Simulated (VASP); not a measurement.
# SrCu3Ge (P-6m2) in VASP: a series of runs

Runs on SrCu3Ge. Level: PBE. Tasks: single point.

All numbers are computed with VASP 6.6.1; they aren't measurements. Logs are shortened: lines on timing, memory, paths and dates and some standing lists are left out, and cuts for length are marked.

## Step 1: The cell of the first run

The structure is hexagonal, space group P-6m2 (No. 187). The conventional cell has a = 4.163 Å, b = 4.163 Å, c = 6.628 Å, α = 90.00°, β = 90.00°, γ = 120.00°. Within 4.2 Å of Sr (site symmetry -6m2) lie 12 Cu at 3.19 to 4.09 Å and 2 Ge at 3.31 Å and 6 Sr at 4.16 Å. Within 3.2 Å of Cu (site symmetry 3m) lie 4 Cu at 2.42 to 2.69 Å and 3 Ge at 2.69 Å and 3 Sr at 3.19 Å. Cu (site symmetry -6m2) has 3 Ge at 2.40 Å and 6 Cu at 2.69 Å within 3.2 Å. Within 3.4 Å of Ge (site symmetry -6m2) lie 9 Cu at 2.40 to 2.69 Å and 2 Sr at 3.31 Å.

The cell was generated, and may not be a known phase.

## Step 2: Single point, PBE

Input file INCAR:

```
SYSTEM = SrCu3Ge
PREC = Accurate
ENCUT = 600
EDIFF = 1E-6
ISMEAR = 0
SIGMA = 0.2
LREAL = .FALSE.
LASPH = .TRUE.
NELM = 120
ALGO = Normal
ISIF = 2
LWAVE = .FALSE.
LCHARG = .FALSE.
GGA = PE
NBANDS = 36
GGA_COMPAT = .FALSE.
```

Input file KPOINTS:

```
Automatic mesh
0
G
  5 5 2
  0 0 0
```

Input file POSCAR:

```
SrCu3Ge
1.0
    4.1631671660     -0.0000000033      0.0000000000
   -2.0815835801      3.6054085276      0.0000000000
    0.0000000000      0.0000000000      6.6277582557
Sr Cu Ge
1 3 1
Direct
    0.6666666667      0.3333333333      0.0000000000
    0.3333333333      0.6666666667      0.6826946563
    0.3333333333      0.6666666667      0.3173053437
    0.0000000000      0.0000000000      0.5000000000
    0.6666666667      0.3333333333      0.5000000000
```

Potentials or basis: VASP PAW PBE potentials, release 64 (Sr_sv, Cu, Ge_d).

Started as:

```console
$ cat potpaw_PBE.64/Sr_sv/POTCAR potpaw_PBE.64/Cu/POTCAR potpaw_PBE.64/Ge_d/POTCAR > POTCAR
$ mpirun -np 1 vasp_std > vasp.out
```

OUTCAR:

```text
SYSTEM = SrCu3Ge
   PREC = Accurate
   ENCUT = 600
   EDIFF = 1E-6
   ISMEAR = 0
   LREAL = .FALSE.
   LASPH = .TRUE.
   NELM = 120
   ISIF = 2
   GGA = PE

 ion  position               nearest neighbor table
   1  0.667  0.333  0.000-   2 3.19   3 3.19   2 3.19   3 3.19   2 3.19   3 3.19   5 3.31   5 3.31

   2  0.333  0.667  0.683-   3 2.42   4 2.69   5 2.69   5 2.69   4 2.69   4 2.69   5 2.69   1 3.19
                             1 3.19   1 3.19
   3  0.333  0.667  0.317-   2 2.42   4 2.69   5 2.69   5 2.69   4 2.69   4 2.69   5 2.69   1 3.19
                             1 3.19   1 3.19
   4  0.000  0.000  0.500-   5 2.40   5 2.40   5 2.40   2 2.69   3 2.69   2 2.69   3 2.69   2 2.69
                             3 2.69
   5  0.667  0.333  0.500-   4 2.40   4 2.40   4 2.40   3 2.69   2 2.69   3 2.69   2 2.69   2 2.69
                             3 2.69   1 3.31   1 3.31

  LATTYP: Found a hexagonal cell.
 ALAT       =     4.1631671660
 C/A-ratio  =     1.5919990698

  Lattice vectors:

 A1 = (   4.1631671660,  -0.0000000033,   0.0000000000)
 A2 = (  -2.0815835801,   3.6054085276,   0.0000000000)
 A3 = (   0.0000000000,   0.0000000000,   6.6277582557)

Analysis of symmetry for initial positions (statically):
=====================================================================
 Subroutine PRICEL returns:
 Original cell was already a primitive cell.

 Routine SETGRP: Setting up the symmetry group for a
 hexagonal supercell.

 Subroutine GETGRP returns: Found 12 space group operations
 (whereof 12 operations were pure point group operations)
 out of a pool of 24 trial point group operations.

The static configuration has the point symmetry D_3h.

Analysis of symmetry for dynamics (positions and initial velocities):
=====================================================================
 Subroutine PRICEL returns:
 Original cell was already a primitive cell.

 Routine SETGRP: Setting up the symmetry group for a
 hexagonal supercell.

 Subroutine GETGRP returns: Found 12 space group operations
 (whereof 12 operations were pure point group operations)
 out of a pool of 24 trial point group operations.

The dynamic configuration has the point symmetry D_3h.

 Subroutine INISYM returns: Found 12 space group operations
 (whereof 12 operations are pure point group operations),
 and found     1 'primitive' translations

----------------------------------------------------------------------------------------

                                     Primitive cell

  volume of cell :      99.4821

  direct lattice vectors                    reciprocal lattice vectors
     4.163167166 -0.000000003  0.000000000     0.240201741  0.138680539  0.000000000
    -2.081583580  3.605408528  0.000000000     0.000000000  0.277361079  0.000000000
     0.000000000  0.000000000  6.627758256     0.000000000  0.000000000  0.150880579

  length of vectors
     4.163167166  4.163167166  6.627758256     0.277361079  0.277361079  0.150880579

  position of ions in fractional coordinates (direct lattice)
     0.666666667  0.333333333  0.000000000
     0.333333333  0.666666667  0.682694656
     0.333333333  0.666666667  0.317305344
     0.000000000  0.000000000  0.500000000
     0.666666667  0.333333333  0.500000000

  ion indices of the primitive-cell ions
   primitive index   ion index
                 1           1
                 2           2
                 3           3
                 4           4
                 5           5

----------------------------------------------------------------------------------------

 KPOINTS: Automatic mesh

Automatic generation of k-mesh.
 Grid dimensions read from file:
 generate k-points for:    5    5    2

 Generating k-lattice:

  Cartesian coordinates                     Fractional coordinates (reciprocal lattice)
     0.048040348  0.027736108  0.000000000     0.200000000  0.000000000  0.000000000
     0.000000000  0.055472216  0.000000000    -0.000000000  0.200000000  0.000000000
     0.000000000  0.000000000  0.075440289     0.000000000  0.000000000  0.500000000

  Length of vectors
     0.055472216  0.055472216  0.075440289

  Shift w.r.t. Gamma in fractional coordinates (k-lattice)
     0.000000000  0.000000000  0.000000000

 Subroutine IBZKPT returns following result:
 ===========================================

 Found     10 irreducible k-points:

 Following reciprocal coordinates:
            Coordinates               Weight
  0.000000  0.000000  0.000000      1.000000
  0.200000  0.000000  0.000000      6.000000
  0.400000  0.000000  0.000000      6.000000
  0.200000  0.200000  0.000000      6.000000
  0.400000  0.200000  0.000000      6.000000
  0.000000  0.000000  0.500000      1.000000
  0.200000  0.000000  0.500000      6.000000
  0.400000  0.000000  0.500000      6.000000
  0.200000  0.200000  0.500000      6.000000
  0.400000  0.200000  0.500000      6.000000
   k-points           NKPTS =     10   k-points in BZ     NKDIM =     10   number of bands    NBANDS=     36
   number of dos      NEDOS =    301   number of ions     NIONS =      5
   total plane-waves  NPLWV =  69984
   dimension x,y,z NGX =    36 NGY =   36 NGZ =   54
   dimension x,y,z NGXF=    72 NGYF=   72 NGZF=  108
   ions per type =               1   3   1
   NGX,Y,Z   is equivalent  to a cutoff of  14.38, 14.38, 13.54 a.u.
   NGXF,Y,Z  is equivalent  to a cutoff of  28.75, 28.75, 27.09 a.u.
 SYSTEM =  SrCu3Ge
   PREC   = accura    normal or accurate (medium, high low for compatibility)
   ISTART =      0    job   : 0-new  1-cont  2-samecut
   ICHARG =      2    charge: 1-file 2-atom 10-const
   ISPIN  =      1    spin polarized calculation?
   LNONCOLLINEAR =      F non collinear calculations
   LSORBIT =      F    spin-orbit coupling
   LASPH  =      T    aspherical Exc in radial PAW
   ENCUT  =  600.0 eV  44.10 Ry    6.64 a.u.   8.31  8.31 13.24*2*pi/ulx,y,z
   NELM   =    120;   NELMIN=  2; NELMDL= -5     # of ELM steps
   EDIFF  = 0.1E-05   stopping-criterion for ELM
   LREAL  =      F    real-space projection
   EDIFFG = 0.1E-04   stopping-criterion for IOM
   NSW    =      0    number of steps for IOM
   IBRION =     -1    ionic relax: 0-MD 1-quasi-New 2-CG
   NFREE  =      0    steps in history (QN), initial steepest desc. (CG)
   ISIF   =      2    stress and relaxation
   ISYM   =      2    0-nonsym 1-usesym 2-fastsym
   POTIM  = 0.5000    time-step for ionic-motion
   TEBEG  =    0.0;   TEEND  =   0.0 temperature during run
   PSTRESS=    0.0 pullay stress
   NELECT =      57.0000    total number of electrons
   NUPDOWN=      -1.0000    fix difference up-down
   EMIN   =  10.00;   EMAX   =-10.00  energy-range for DOS
   EFERMI =   0.00;   METHOD = LEGACY
   ISMEAR =     0;   SIGMA  =   0.20  broadening in eV -4-tet -1-fermi 0-gaus
   EFERMI_NEDOS =   21; number of points for ismear=-14 and -15
   IALGO  =     38    algorithm
   IMIX   =      4    mixing-type and parameters
     AMIX     =   0.40;   BMIX     =  1.00
     AMIX_MAG =   1.60;   BMIX_MAG =  1.00
  volume/ion in A,a.u.               =      19.90       134.27
  Fermi-wavevector in a.u.,A,eV,Ry     =   1.359726  2.569510 25.155203  1.848855
  Thomas-Fermi vector in A             =   2.486449
   LORBIT       =      0    0 simple, 1 ext, 2 COOP (PROOUT), +10 PAW based schemes
   GGA     = PE    functional components
   LHFCALC =     F    Hartree Fock is set to
   AEXX    =    0.0000 exact exchange contribution
   IVDW    =     0    specifies the selected vdW correction
   LEPSILON=     F    determine dielectric tensor
   LRPA    =     F    only Hartree local field effects (RPA)
 non-spin polarized calculation
 Gauss-broadening in eV      SIGMA  =   0.20
  energy-cutoff  :      600.00
  volume of cell :       99.48
 maximum number of plane-waves:      3357
 NGX is ok and might be reduce to    36

 number of electron      56.9999986 magnetization

 Free energy of the ion-electron system (eV)
  ---------------------------------------------------
  ext. energy  EPLUGINS =         0.00000000
  ---------------------------------------------------
  free energy    TOTEN  =       -17.38139127 eV

  energy without entropy =      -17.35046674  energy(sigma->0) =      -17.36592900

 E-fermi :   4.7767     XC(G=0): -10.2774

 val. band max:        4.3995014704   @ k =   0.4000   0.2000   0.0000
 cond. band min:       4.8356055263   @ k =   0.4000   0.0000   0.0000
 fundamental gap:      0.4361040560
 Fermi energy:         4.7766868571

 k-point     1 :       0.0000    0.0000    0.0000
  band No.  band energies     occupation
      1     -30.6882      2.00000
      2     -19.9010      2.00000
      3     -19.8793      2.00000
      4     -19.8793      2.00000
      5     -19.8779      2.00000
      6     -19.8779      2.00000
[... 28 lines left out ...]
     35       9.0247      0.00000
     36       9.0247      0.00000

 k-point     2 :       0.2000    0.0000    0.0000
  band No.  band energies     occupation
      1     -30.6833      2.00000
      2     -19.8998      2.00000
      3     -19.8801      2.00000
      4     -19.8784      2.00000
      5     -19.8782      2.00000
      6     -19.8781      2.00000
[... 28 lines left out ...]
     35       8.5238      0.00000
     36      10.2269      0.00000

 k-point     3 :       0.4000    0.0000    0.0000
  band No.  band energies     occupation
      1     -30.6754      2.00000
      2     -19.8980      2.00000
      3     -19.8814      2.00000
      4     -19.8793      2.00000
      5     -19.8783      2.00000
      6     -19.8764      2.00000
[... 28 lines left out ...]
     35       9.6255      0.00000
     36      10.1805      0.00000

 k-point     4 :       0.2000    0.2000    0.0000
  band No.  band energies     occupation
      1     -30.6770      2.00000
      2     -19.8983      2.00000
      3     -19.8806      2.00000
      4     -19.8790      2.00000
      5     -19.8783      2.00000
      6     -19.8773      2.00000
[... 28 lines left out ...]
     35       9.6199      0.00000
     36      10.3377      0.00000

 k-point     5 :       0.4000    0.2000    0.0000
  band No.  band energies     occupation
      1     -30.6730      2.00000
      2     -19.8973      2.00000
      3     -19.8805      2.00000
      4     -19.8794      2.00000
      5     -19.8785      2.00000
      6     -19.8772      2.00000
[... 28 lines left out ...]
     35      10.3352      0.00000
     36      11.0764      0.00000

 k-point     6 :       0.0000    0.0000    0.5000
  band No.  band energies     occupation
      1     -30.6882      2.00000
      2     -19.9016      2.00000
      3     -19.8793      2.00000
      4     -19.8793      2.00000
      5     -19.8780      2.00000
      6     -19.8780      2.00000
[... 28 lines left out ...]
     35       8.1213      0.00000
     36      10.1718      0.00000

 k-point     7 :       0.2000    0.0000    0.5000
  band No.  band energies     occupation
      1     -30.6833      2.00000
      2     -19.9005      2.00000
      3     -19.8801      2.00000
      4     -19.8785      2.00000
      5     -19.8782      2.00000
      6     -19.8781      2.00000
[... 28 lines left out ...]
     35       9.5663      0.00000
     36       9.8635      0.00000

 k-point     8 :       0.4000    0.0000    0.5000
  band No.  band energies     occupation
      1     -30.6754      2.00000
      2     -19.8987      2.00000
      3     -19.8814      2.00000
      4     -19.8793      2.00000
      5     -19.8783      2.00000
      6     -19.8764      2.00000
[... 28 lines left out ...]
     35       9.5298      0.00000
     36      10.3725      0.00000

 k-point     9 :       0.2000    0.2000    0.5000
  band No.  band energies     occupation
      1     -30.6769      2.00000
      2     -19.8990      2.00000
      3     -19.8806      2.00000
      4     -19.8790      2.00000
      5     -19.8783      2.00000
      6     -19.8773      2.00000
[... 28 lines left out ...]
     35       9.4835      0.00000
     36      10.0882      0.00000

 k-point    10 :       0.4000    0.2000    0.5000
  band No.  band energies     occupation
      1     -30.6730      2.00000
      2     -19.8980      2.00000
      3     -19.8805      2.00000
      4     -19.8794      2.00000
      5     -19.8785      2.00000
      6     -19.8772      2.00000
[... 28 lines left out ...]
     35       9.6323      0.00000
     36      10.5253      0.00000

------------------------ aborting loop because EDIFF is reached ----------------------------------------

  FORCE on cell =-STRESS in cart. coord.  units (eV):
  Direction    XX          YY          ZZ          XY          YZ          ZX
  --------------------------------------------------------------------------------------
  -------------------------------------------------------------------------------------
  Total        0.4346989      0.4346989      0.1354568      0.0000000      0.0000000     -0.0000000
  in kB        7.0009047      7.0009047      2.1815566      0.0000000      0.0000000     -0.0000000
  external PRESSURE =       5.3944553 kB  Pullay stress =       0.0000000 kB

 VOLUME and BASIS-vectors are now :
 -----------------------------------------------------------------------------
  energy-cutoff  :      600.00
  volume of cell :       99.48
      direct lattice vectors                 reciprocal lattice vectors
     4.163167166 -0.000000003  0.000000000     0.240201741  0.138680539  0.000000000
    -2.081583580  3.605408528  0.000000000     0.000000000  0.277361079  0.000000000
     0.000000000  0.000000000  6.627758256     0.000000000  0.000000000  0.150880579

 POSITION                                       TOTAL-FORCE (eV/Angst)
 -----------------------------------------------------------------------------------
      2.08158      1.20180      0.00000        -0.000000      0.000000      0.000000
      0.00000      2.40361      4.52474        -0.000000      0.000000      0.024595
      0.00000      2.40361      2.10302        -0.000000     -0.000000     -0.024595
      0.00000      0.00000      3.31388        -0.000000      0.000000      0.000000
      2.08158      1.20180      3.31388         0.000000     -0.000000      0.000000
 -----------------------------------------------------------------------------------
    total drift:                               -0.000002      0.000001     -0.000000

  FREE ENERGIE OF THE ION-ELECTRON SYSTEM (eV)
  ---------------------------------------------------
  free  energy   TOTEN  =       -17.3813912668 eV

  energy  without entropy=      -17.3504667410  energy(sigma->0) =      -17.36592900
```

It took 56 s on 1 thread of Intel Xeon (Emerald Rapids), shared host; peak memory 0.27 GiB.

Results:

| Quantity | Value |
| --- | --- |
| Free energy | -17.3814 eV |
| Pressure | 0.5 GPa |
| Largest force | 0.025 eV/Å |
| Band gap on the k mesh | zero (an odd number of electrons rules out a gap without spin polarisation) |

Forces in eV/Å, atoms in the order of the input:
```
Sr   0.000  0.000  0.000
Cu   0.000  0.000  0.025
Cu   0.000  0.000 -0.025
Cu   0.000  0.000  0.000
Ge   0.000  0.000  0.000
```

Caveat: the k points lie up to 0.47 Å⁻¹ apart, too coarse for converged energies and pressures of a metal.

(Part 1 of 2 ends here.)

The gap in the log of VASP goes by the Fermi energy; the results here count the filled bands.